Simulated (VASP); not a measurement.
# Si47Sb (a cell with a defect) in VASP: single point with PBE

Aim: the single point of Si47Sb (a cell with a defect) with PBE.

Everything below comes from runs of VASP 6.6.1. Logs are shortened: lines on timing, memory, paths and dates and some standing lists are left out, and cuts for length are marked.

### 1 The cell of the first run

The cell holds a defect, 48 atoms: a = 11.384 Å, b = 7.590 Å, c = 12.710 Å, α = 90.00°, β = 90.00°, γ = 120.00°.

### 2 Single point, PBE

INCAR

```
ALGO     = Normal         # electronic algorithm
EDIFF    = 1E-6           # SCF threshold, eV
ENCUT    = 520            # plane-wave cutoff, eV
GGA      = PE             # functional
ISIF     = 2              # what is computed and relaxed
ISMEAR   = -1             # smearing method
LASPH    = True           # aspherical terms in the spheres
LCHARG   = False          # write CHGCAR
LREAL    = Auto         
LUSENCCL = False        
LWAVE    = False          # write WAVECAR
NBANDS   = 126            # bands
NELECT   = 192.0        
NELM     = 100            # most SCF steps
PREC     = Accurate       # precision mode
SIGMA    = 0.01           # smearing width, eV
```

KPOINTS

```
k-points
0
Gamma
  2 3 2
```

POSCAR

```
Si47Sb
1.0
   11.3844000000      0.0000000000      0.0000000000
   -3.7948000000      6.5727864046      0.0000000000
    0.0000000000      0.0000000000     12.7099000000
Sb Si
1 47
Direct
   -0.0007623865     -0.0006637890      0.4090981469
   -0.0023812021      0.4982032301      0.4088757664
    0.3355765226      0.0004496248      0.4086899800
    0.3381066036      0.5049637763      0.4085147267
    0.6660997250      0.0038076759      0.4081621364
    0.6633279667      0.4931681428      0.4077541151
    0.0000558615      0.0000100797      0.9074856483
    0.0003330190      0.5002652127      0.9068954753
    0.3343170889     -0.0001174070      0.9069467779
    0.3344786324      0.5017235442      0.9072317277
    0.6655043720     -0.0002544412      0.9067626602
    0.6653500424      0.4983698391      0.9068380771
   -0.0001276691     -0.0000339615      0.0931287278
   -0.0008705073      0.4993009827      0.0908603007
    0.3349529386      0.0006574526      0.0914929505
    0.3351785384      0.5019989975      0.0917956554
    0.6655774717      0.0006477830      0.0913056193
    0.6652737424      0.4975183133      0.0913964336
    0.0001857379      0.0000052484      0.6102285409
    0.0015422654      0.5011493245      0.5939311839
    0.3330976513     -0.0010083439      0.5934045371
    0.3333592386      0.5008850156      0.5933290921
    0.6662134642     -0.0008476993      0.5929375827
    0.6657322998      0.4997647021      0.5926330965
    0.1209515831      0.3592376033      0.3377678850
    0.1198098770      0.8212795757      0.3374338022
    0.4424521969      0.3304923404      0.3422553218
    0.4462082700      0.8361677678      0.3430369683
    0.7779324870      0.3339283338      0.3412054011
    0.7590185589      0.8188777493      0.3372231788
    0.2234775329      0.1677228709      0.8460206575
    0.2224480178      0.6667269076      0.8440064274
    0.5554854062      0.1665561976      0.8423370396
    0.5559641344      0.6669999465      0.8431908402
    0.8880816014      0.1668288556      0.8456608972
    0.8879219870      0.6651475440      0.8455810104
    0.1123723331      0.3359128122      0.1526267547
    0.1122254988      0.8325639933      0.1523949232
    0.4438746207      0.3326702806      0.1559494786
    0.4447306767      0.8338505241      0.1566161792
    0.7777026108      0.3333359815      0.1550730084
    0.7757400969      0.8317755353      0.1522080386
    0.2267061053      0.1701249993      0.6598987643
    0.2229655726      0.6671461859      0.6577552729
    0.5555695222      0.1666269855      0.6560915683
    0.5554150912      0.6665752908      0.6568240387
    0.8865868666      0.1694708092      0.6596634833
    0.8862379350      0.6600176063      0.6594801017
```

Potentials or basis: VASP PAW PBE potentials, release 64 (Sb, Si).

The run is started by

```
cat potpaw_PBE.64/Sb/POTCAR potpaw_PBE.64/Si/POTCAR > POTCAR
mpirun -np 1 vasp_std > vasp.out
```

OUTCAR:

```text
EDIFF = 1E-6
   ENCUT = 520
   GGA = PE
   ISIF = 2
   ISMEAR = -1
   LASPH = True
   LREAL = Auto
   NELECT = 192.0
   NELM = 100
   PREC = Accurate

 ion  position               nearest neighbor table
   1  0.999  0.999  0.409-  26 2.53  25 2.53  30 2.54  19 2.56
   2  0.998  0.498  0.409-  26 2.32  25 2.32  29 2.33  20 2.35
   3  0.336  0.000  0.409-  26 2.32  28 2.33  27 2.33  21 2.35
   4  0.338  0.505  0.409-  25 2.33  28 2.33  27 2.33  22 2.35
   5  0.666  0.004  0.408-  28 2.32  30 2.32  29 2.33  23 2.35
   6  0.663  0.493  0.408-  30 2.33  27 2.33  29 2.34  24 2.35
[... 40 lines left out ...]
  47  0.887  0.169  0.660-  19 2.32  23 2.33  20 2.34  35 2.36
  48  0.886  0.660  0.659-  19 2.32  24 2.33  20 2.34  36 2.37

  Warning from LATTYP: Monoclinic adjustment (A1->A3, A2->A1, A3->A2)!
  Warning from LATTYP: Got some problem with cell dimensions!
  Tried to take original basis but could not verify dimensions!
  LATTYP: Found a simple monoclinic cell.
 ALAT       =     7.5896000000
 B/A-ratio  =     1.6746468852
 C/A-ratio  =     1.3228756555
 COS(beta)  =    -0.1889822365

  Lattice vectors:

 A1 = (  -3.7948000000,   6.5727864046,   0.0000000000)
 A2 = (   0.0000000000,   0.0000000000, -12.7099000000)
 A3 = (  -7.5896000000,  -6.5727864046,   0.0000000000)

Analysis of symmetry for initial positions (statically):
=====================================================================
 Subroutine PRICEL returns:
 Original cell was already a primitive cell.

 Routine SETGRP: Setting up the symmetry group for a
 simple monoclinic supercell.

 Subroutine GETGRP returns: Found  1 space group operations
 (whereof  1 operations were pure point group operations)
 out of a pool of  4 trial point group operations.

The static configuration has the point symmetry C_1 .

Analysis of symmetry for dynamics (positions and initial velocities):
=====================================================================
 Subroutine PRICEL returns:
 Original cell was already a primitive cell.

 Routine SETGRP: Setting up the symmetry group for a
 simple monoclinic supercell.

 Subroutine GETGRP returns: Found  1 space group operations
 (whereof  1 operations were pure point group operations)
 out of a pool of  4 trial point group operations.

The dynamic configuration has the point symmetry C_1 .

 Subroutine INISYM returns: Found  1 space group operations
 (whereof  1 operations are pure point group operations),
 and found     1 'primitive' translations

----------------------------------------------------------------------------------------

                                     Primitive cell

  volume of cell :     951.0466

  direct lattice vectors                    reciprocal lattice vectors
    11.384400000  0.000000000  0.000000000     0.087839500  0.050714159 -0.000000000
    -3.794800000  6.572786405  0.000000000     0.000000000  0.152142476  0.000000000
     0.000000000  0.000000000 12.709900000     0.000000000 -0.000000000  0.078678825

  length of vectors
    11.384400000  7.589600000 12.709900000     0.101428318  0.152142476  0.078678825

  position of ions in fractional coordinates (direct lattice)
     0.999237614  0.999336211  0.409098147
     0.997618798  0.498203230  0.408875766
     0.335576523  0.000449625  0.408689980
     0.338106604  0.504963776  0.408514727
     0.666099725  0.003807676  0.408162136
     0.663327967  0.493168143  0.407754115
[... 40 lines left out ...]
     0.886586867  0.169470809  0.659663483
     0.886237935  0.660017606  0.659480102

  ion indices of the primitive-cell ions
   primitive index   ion index
                 1           1
                 2           2
                 3           3
                 4           4
                 5           5
                 6           6
[... 40 lines left out ...]
                47          47
                48          48

[... 30 lines left out ...]
|     Your reciprocal lattice and k-lattice belong to different lattice       |
|     classes:                                                                |
|                                                                             |
|        The reciprocal lattice is simple monoclinic,                         |
|        whereas your k-lattice is hexagonal.                                 |
|                                                                             |
|     Results are often still useful ...                                      |
|                                                                             |
 -----------------------------------------------------------------------------

 Subroutine IBZKPT returns following result:
 ===========================================

 Found      8 irreducible k-points:

 Following reciprocal coordinates:
            Coordinates               Weight
  0.000000  0.000000  0.000000      1.000000
  0.500000  0.000000  0.000000      1.000000
  0.000000  0.333333  0.000000      2.000000
  0.500000  0.333333  0.000000      2.000000
  0.000000  0.000000  0.500000      1.000000
  0.500000  0.000000  0.500000      1.000000
  0.000000  0.333333  0.500000      2.000000
  0.500000  0.333333  0.500000      2.000000
   k-points           NKPTS =      8   k-points in BZ     NKDIM =      8   number of bands    NBANDS=    126
   number of dos      NEDOS =    301   number of ions     NIONS =     48
   total plane-waves  NPLWV = 483840
   dimension x,y,z NGX =    90 NGY =   56 NGZ =   96
   dimension x,y,z NGXF=   180 NGYF=  112 NGZF=  192
   ions per type =               1  47
   NGX,Y,Z   is equivalent  to a cutoff of  13.14, 12.27, 12.56 a.u.
   NGXF,Y,Z  is equivalent  to a cutoff of  26.29, 24.53, 25.11 a.u.
 SYSTEM =  unknown system
   PREC   = accura    normal or accurate (medium, high low for compatibility)
   ISTART =      0    job   : 0-new  1-cont  2-samecut
   ICHARG =      2    charge: 1-file 2-atom 10-const
   ISPIN  =      1    spin polarized calculation?
   LNONCOLLINEAR =      F non collinear calculations
   LSORBIT =      F    spin-orbit coupling
   LASPH  =      T    aspherical Exc in radial PAW
   ENCUT  =  520.0 eV  38.22 Ry    6.18 a.u.  21.17 14.11 23.63*2*pi/ulx,y,z
   NELM   =    100;   NELMIN=  2; NELMDL= -5     # of ELM steps
   EDIFF  = 0.1E-05   stopping-criterion for ELM
   LREAL  =      T    real-space projection
   EDIFFG = 0.1E-04   stopping-criterion for IOM
   NSW    =      0    number of steps for IOM
   IBRION =     -1    ionic relax: 0-MD 1-quasi-New 2-CG
   NFREE  =      0    steps in history (QN), initial steepest desc. (CG)
   ISIF   =      2    stress and relaxation
   ISYM   =      2    0-nonsym 1-usesym 2-fastsym
   POTIM  = 0.5000    time-step for ionic-motion
   TEBEG  =    0.0;   TEEND  =   0.0 temperature during run
   PSTRESS=    0.0 pullay stress
   NELECT =     192.0000    total number of electrons
   NUPDOWN=      -1.0000    fix difference up-down
   EMIN   =  10.00;   EMAX   =-10.00  energy-range for DOS
   EFERMI =   0.00;   METHOD = LEGACY
   ISMEAR =    -1;   SIGMA  =   0.01  broadening in eV -4-tet -1-fermi 0-gaus
   EFERMI_NEDOS =   21; number of points for ismear=-14 and -15
   IALGO  =     38    algorithm
   IMIX   =      4    mixing-type and parameters
     AMIX     =   0.40;   BMIX     =  1.00
     AMIX_MAG =   1.60;   BMIX_MAG =  1.00
  volume/ion in A,a.u.               =      19.81       133.71
  Fermi-wavevector in a.u.,A,eV,Ry     =   0.960376  1.814848 12.548954  0.922322
  Thomas-Fermi vector in A             =   2.089655
   LORBIT       =      0    0 simple, 1 ext, 2 COOP (PROOUT), +10 PAW based schemes
   GGA     = PE    functional components
   LHFCALC =     F    Hartree Fock is set to
   AEXX    =    0.0000 exact exchange contribution
   IVDW    =     0    specifies the selected vdW correction
   LEPSILON=     F    determine dielectric tensor
   LRPA    =     F    only Hartree local field effects (RPA)
 non-spin polarized calculation
  energy-cutoff  :      520.00
  volume of cell :      951.05
 maximum number of plane-waves:     25672
 NGX is ok and might be reduce to    90

 number of electron     192.0000000 magnetization

 Free energy of the ion-electron system (eV)
  ---------------------------------------------------
  ext. energy  EPLUGINS =         0.00000000
  ---------------------------------------------------
  free energy    TOTEN  =      -263.69132089 eV

  energy without entropy =     -263.69132089  energy(sigma->0) =     -263.69132089

 E-fermi :   6.4233     XC(G=0):  -9.4681

 val. band max:        6.2355069621   @ k =   0.0000   0.0000   0.0000
 cond. band min:       6.6055451287   @ k =   0.5000   0.0000   0.0000
 fundamental gap:      0.3700381666
 Fermi energy:         6.4232908964

 k-point     1 :       0.0000    0.0000    0.0000
  band No.  band energies     occupation
      1      -6.1244      2.00000
      2      -5.3983      2.00000
      3      -5.2198      2.00000
      4      -4.8802      2.00000
      5      -4.7248      2.00000
      6      -4.2634      2.00000
[... 877 lines left out ...]
    107       8.1424      0.00000
    108       8.1904      0.00000
 [bands above 108 left out]

------------------------ aborting loop because EDIFF is reached ----------------------------------------

  FORCE on cell =-STRESS in cart. coord.  units (eV):
  Direction    XX          YY          ZZ          XY          YZ          ZX
  --------------------------------------------------------------------------------------
  -------------------------------------------------------------------------------------
  Total       21.0854557     21.0519227      0.9223169      0.0238080      0.0069970      0.0101293
  in kB       35.5215390     35.4650479      1.5537779      0.0401080      0.0117875      0.0170642
  external PRESSURE =      24.1801216 kB  Pullay stress =       0.0000000 kB

 VOLUME and BASIS-vectors are now :
 -----------------------------------------------------------------------------
  energy-cutoff  :      520.00
  volume of cell :      951.05
      direct lattice vectors                 reciprocal lattice vectors
    11.384400000  0.000000000  0.000000000     0.087839500  0.050714159 -0.000000000
    -3.794800000  6.572786405  0.000000000     0.000000000  0.152142476  0.000000000
     0.000000000  0.000000000 12.709900000     0.000000000 -0.000000000  0.078678825

 POSITION                                       TOTAL-FORCE (eV/Angst)
 -----------------------------------------------------------------------------------
      7.58344      6.56842      5.19960        -0.001936      0.006263      0.017933
      9.46671      3.27458      5.19677        -0.000975     -0.003637     -0.000943
      3.81863      0.00296      5.19441         0.005408      0.001741     -0.001456
      1.93290      3.31902      5.19218        -0.000992     -0.000382     -0.001558
      7.56870      0.02503      5.18770        -0.001755      0.002752      0.001606
      5.68012      3.24149      5.18251        -0.000160      0.002848      0.002936
[... 40 lines left out ...]
      9.45015      1.11390      8.38426         0.001517     -0.001052     -0.002024
      7.58465      4.33815      8.38193         0.000224      0.000977     -0.005736
 -----------------------------------------------------------------------------------
    total drift:                                0.002485      0.006254      0.001102

  FREE ENERGIE OF THE ION-ELECTRON SYSTEM (eV)
  ---------------------------------------------------
  free  energy   TOTEN  =      -263.6913208891 eV

  energy  without entropy=     -263.6913208884  energy(sigma->0) =     -263.69132089
```

Wall time 68 s (1 × NVIDIA H100 80GB with 1 thread of Intel Xeon 8481C, shared host); peak memory 1.9 GiB.

What came out:

| Property | Result |
| --- | --- |
| Free energy | -263.6913 eV |
| Largest force | 0.041 eV/Å |

Forces in eV/Å, atoms in the order of the input:
```
Sb  -0.002  0.006  0.018
Si  -0.001 -0.004 -0.001
Si   0.005  0.002 -0.001
Si  -0.001  0.000 -0.002
Si  -0.002  0.003  0.002
Si   0.000  0.003  0.003
Si  -0.001  0.000 -0.001
Si  -0.001 -0.002 -0.002
Si  -0.003 -0.001 -0.002
Si   0.001  0.000 -0.002
Si   0.002  0.001 -0.001
Si   0.000  0.001  0.001
Si   0.000  0.000  0.001
Si   0.000 -0.001  0.000
Si   0.001  0.004 -0.002
Si   0.001  0.000  0.000
Si   0.000  0.000  0.000
Si   0.000 -0.002  0.003
Si  -0.003  0.000  0.029
Si  -0.003  0.000  0.003
Si   0.001  0.002  0.003
Si   0.001 -0.001  0.000
Si   0.001  0.001  0.004
Si   0.002 -0.001  0.004
Si   0.001  0.036 -0.011
Si   0.026 -0.023 -0.017
Si   0.001 -0.002  0.000
Si   0.000  0.003  0.009
Si   0.000  0.000  0.001
Si  -0.028 -0.024 -0.019
Si  -0.001  0.000  0.009
Si  -0.002 -0.002  0.003
Si  -0.001 -0.001 -0.006
Si   0.001  0.002 -0.001
Si   0.003  0.003  0.003
Si   0.003  0.002  0.003
Si  -0.002 -0.003 -0.003
Si  -0.003 -0.003 -0.005
Si   0.000  0.002 -0.001
Si   0.000  0.000  0.006
Si   0.001  0.000 -0.009
Si   0.002  0.002 -0.004
Si  -0.002 -0.001  0.001
Si   0.000  0.000  0.003
Si   0.001  0.000 -0.009
Si   0.000 -0.001 -0.001
Si   0.002 -0.001 -0.002
Si   0.000  0.001 -0.006
```

Caveat: the cell carries a net charge on a neutralising background, which shifts energy and pressure; the cell is charged against a uniform background, so pressure and absolute levels hang on convention; spin-orbit coupling is left out, which moves the levels of the heavy elements.
